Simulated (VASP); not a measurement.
Si5Ru, 6 atoms in the cell. Symmetry: P6/mmm, No. 191, hexagonal system. Conventional cell: a = 5.003 Å, b = 5.003 Å, c = 4.065 Å, α = 90.00°, β = 90.00°, γ = 120.00°. Si (site symmetry -6m2) has 9 Si at 2.49 to 2.89 Å and 3 Ru at 2.89 Å within 3.3 Å. Within 3.3 Å of Si (site symmetry mmm) lie 8 Si at 2.49 to 2.50 Å and 4 Ru at 3.22 Å. Ru (site symmetry 6/mmm) has 18 Si at 2.89 to 3.22 Å within 3.8 Å. The cell was generated, and may not be a known phase.

```yaml
Program: VASP 6.6.1
Task: single point
Functional: PBE
Potentials_or_basis: VASP PAW PBE potentials, release 64 (Si, Ru_pv)
Cutoff: 520 eV
k_mesh: 6 × 6 × 4
Occupations: gaussian, width 0.1 eV
Spin: no spin polarisation
Dipole_correction: no
Further_INCAR_settings: ALGO = Normal; EDIFF = 1e-06; NBANDS = 26
```

Potentials or basis: VASP PAW PBE potentials, release 64 (Si, Ru_pv).

The run is started by

```bash
$ cat potpaw_PBE.64/Si/POTCAR potpaw_PBE.64/Ru_pv/POTCAR > POTCAR
$ mpirun -np 1 vasp_std > vasp.out
```

Hardware: 1 thread of AMD EPYC 9R45 96-Core Processor (Zen 5), with other jobs on the host.

Task: Estimate the wall time of this run.

Result: Run time: 29 s on 1 thread of AMD EPYC 9R45 96-Core Processor (Zen 5), on a shared host, peak memory 0.19 GiB. Counts: scf iterations 14, k points 21.
